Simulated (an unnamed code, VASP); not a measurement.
# SnO in VASP and in the unnamed code

```xyz
4
Lattice="3.5418 0.0000 0.0000 0.0000 5.9900 0.0000 0.0000 0.0000 3.7884" Properties=species:S:1:pos:R:3 pbc="T T T"
Sn    0.0000    1.3891    1.9440
Sn    1.7709    4.6008    0.0498
O     0.0000    5.3386    2.7915
O     1.7709    0.6514    0.8973
```

Alike in both runs: task single point; functional PBEsol; dispersion D3(BJ); k mesh 10 × 6 × 8; occupations gaussian, width 0.05 eV; no spin polarisation.

|  | VASP | unnamed code |
| --- | --- | --- |
| version | VASP 6.6.1 | unnamed code |
| potentials or method | VASP PAW PBE potentials, release 64 (Sn_d, O) | scalar-relativistic, plane waves, PAW |
| plane-wave cutoff (eV) | 520 | 420 |
| valence electrons in the cell | 40 | 40 |

|  | VASP | unnamed code | unnamed code less VASP |
| --- | --- | --- | --- |
| gap on the k mesh at the Fermi level (eV) | 1.24 | 1.25 | +0.010 |
| least direct gap on the mesh (eV) | 2.35 | 2.35 | +0.004 |
| pressure (GPa) | -7.2 | -7.3 | -0.17 |
| traceless stress, the component that is largest in VASP (GPa) | 2.95 | 3.07 | +0.117 |
| rms of the force components (eV/Å) | 0.391 | 0.416 | +0.0247 |

VASP's potentials were made for PBE, not for PBEsol. Atom by atom the forces differ by 0.030 eV/Å (rms over components).

Cost of the runs:

- unnamed code: 32 s of wall time on 1 thread of an Intel Xeon at 2.5 GHz (Skylake/Cascade Lake), started by `dft run input.yaml --threads 1 --pin off --max-ram 2560MiB --backend cpu --events-out ev --progress --plain --runs-dir out`.

Each run was timed once on a shared host, so it is rough. A time includes anything else that the run computed. The unnamed code was a development build.
